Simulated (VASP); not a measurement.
A run of VASP 6.6.1 is set up as follows.

The input INCAR:

```
ALGO     = Normal         # electronic algorithm
EDIFF    = 1E-6           # SCF threshold, eV
ENCUT    = 520            # plane-wave cutoff, eV
GGA      = PE             # functional
ISIF     = 2              # what is computed and relaxed
ISMEAR   = 0              # smearing method
KPAR     = 2            
LASPH    = True           # aspherical terms in the spheres
LCHARG   = False          # write CHGCAR
LREAL    = Auto         
LWAVE    = False          # write WAVECAR
NBANDS   = 174            # bands
NCORE    = 2            
NELM     = 80             # most SCF steps
PREC     = Accurate       # precision mode
SIGMA    = 0.1            # smearing width, eV
```

KPOINTS

```
k-points
0
Gamma
  3 3 1
```

File POSCAR:

```
Cu
1.0
    7.7003928471      0.0000000000      0.0000000000
    0.0000000000      7.7003928471      0.0000000000
    0.0000000000      0.0000000000     15.6300000000
Cu
28
Direct
    0.0000000000      0.0000000000      0.3838771593
    0.3333333832      0.0000000000      0.3838771593
    0.6666666366      0.0000000000      0.3838771593
    0.0000000000      0.3333333832      0.3838771593
    0.3333333832      0.3333333832      0.3838771593
    0.6666666366      0.3333333832      0.3838771593
    0.0000000000      0.6666666366      0.3838771593
    0.3333333832      0.6666666366      0.3838771593
    0.6666666366      0.6666666366      0.3838771593
    0.1674023684      0.1673939272      0.4963839411
    0.4999925428      0.1678294894      0.4964117083
    0.8325719385      0.1674535346      0.4964293026
    0.1678158538      0.4999956595      0.4964055662
    0.4999765696      0.4999882573      0.4963408829
    0.8321279352      0.4999981269      0.4964303263
    0.1674345745      0.8325908986      0.4964073576
    0.4999948803      0.8321423500      0.4964241203
    0.8325490825      0.8325406414      0.4964500320
   -0.0000376604     -0.0000188302      0.6077194498
    0.3341298361     -0.0000127266      0.6090557262
    0.6658151216     -0.0000031167      0.6090814459
   -0.0000206483      0.3341430822      0.6090618682
    0.4997502175      0.4998769643      0.7116486884
    0.6694680521      0.3305385908      0.6116458093
   -0.0000111683      0.6658292767      0.6090748560
    0.3304944372      0.6695132446      0.6116154830
    0.6694320799      0.6694302619      0.6116735765
    0.3304366479      0.3304337909      0.6115822137
```

Potentials or basis: VASP PAW PBE potentials, release 64 (Cu).

Command:

```bash
$ cat potpaw_PBE.64/Cu/POTCAR > POTCAR
$ mpirun -np 4 vasp_std > vasp.out
```

What does it give for the largest force?

0.041 eV/Å.

Predict the band gap on the k mesh.

zero (bands 154 and 155 overlap by 1.06 eV).

Forces on the atoms (eV/Å):
```
Cu  -0.002 -0.001  0.001
Cu  -0.001  0.000 -0.039
Cu   0.003  0.000 -0.037
Cu  -0.001 -0.002 -0.039
Cu  -0.014 -0.014 -0.001
Cu   0.014 -0.014  0.000
Cu  -0.001  0.002 -0.038
Cu  -0.014  0.014  0.000
Cu   0.014  0.014  0.000
Cu   0.000  0.001 -0.002
Cu   0.001  0.006 -0.006
Cu  -0.002 -0.001 -0.005
Cu   0.006  0.001 -0.005
Cu   0.001  0.000  0.004
Cu  -0.006  0.001 -0.007
Cu  -0.001 -0.002 -0.004
Cu   0.001 -0.006 -0.006
Cu  -0.001  0.000 -0.006
Cu   0.001  0.001  0.024
Cu   0.000  0.000  0.021
Cu   0.000  0.000  0.020
Cu   0.000  0.000  0.021
Cu   0.002  0.001  0.041
Cu   0.011 -0.013  0.010
Cu   0.000  0.000  0.020
Cu  -0.013  0.011  0.011
Cu   0.012  0.013  0.010
Cu  -0.011 -0.011  0.012
```

Caveat: there is no dipole correction, which matters where the two faces differ.

Timing: the PBE single point behind this (28 atoms in its input) took 12 min of wall time on 4 MPI ranks of virtual AMD Turin. The host was shared with other jobs, which can slow a run.
